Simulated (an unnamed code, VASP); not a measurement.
# Two plane-wave programs on CdS

```
Cd S
1.0
     3.80224    0.00000    0.00000
    -1.90112    3.29284    0.00000
     0.00000    0.00000    6.38016
Cd S
2 2
Direct
  0.00000 0.00000 0.00000
  0.00000 0.00000 0.50000
  0.33333 0.66667 0.25000
  0.66667 0.33333 0.75000
```

Alike in both runs: task single point; functional r2SCAN; k mesh 6 × 6 × 4; no spin polarisation.

```csv
,VASP,unnamed code
version,VASP 6.6.1,unnamed code
potentials or method,"VASP PAW PBE potentials, release 64 (Cd_sv_GW, S)","plane waves, PAW"
plane-wave cutoff (eV),700,500
occupations,"gaussian, width 0.01 eV",fixed
valence electrons in the cell,52,52
```

VASP gave:

* gap on the k mesh at the Fermi level (eV): 1.41
* pressure (GPa): 2.6
* traceless stress, the component that is largest in VASP (GPa): 0.18

Question: Estimate the unnamed code's values.

Answer: gap on the k mesh at the Fermi level (eV): 1.41; pressure (GPa): 2.7; traceless stress, the component that is largest in VASP (GPa): 0.19.

VASP's potentials were made for PBE, not for r2SCAN.

Time and hardware:

|  | VASP | unnamed code |
| --- | --- | --- |
| wall time | not given | 4.1 s |
| run on | 1 core | 2 threads |
| processor | Intel Xeon 6975P-C (Granite Rapids) | Arm Neoverse V1 |
| launch command | `mpirun -np 1 vasp_std > vasp.out` | `dft run input.yaml --threads 2 --pin off --max-ram 2764MiB --backend cpu --events-out ev --progress --plain --runs-dir out` |

Each run was timed once on a shared host, so it is rough. A time includes anything else that the run computed. The unnamed code was a development build.
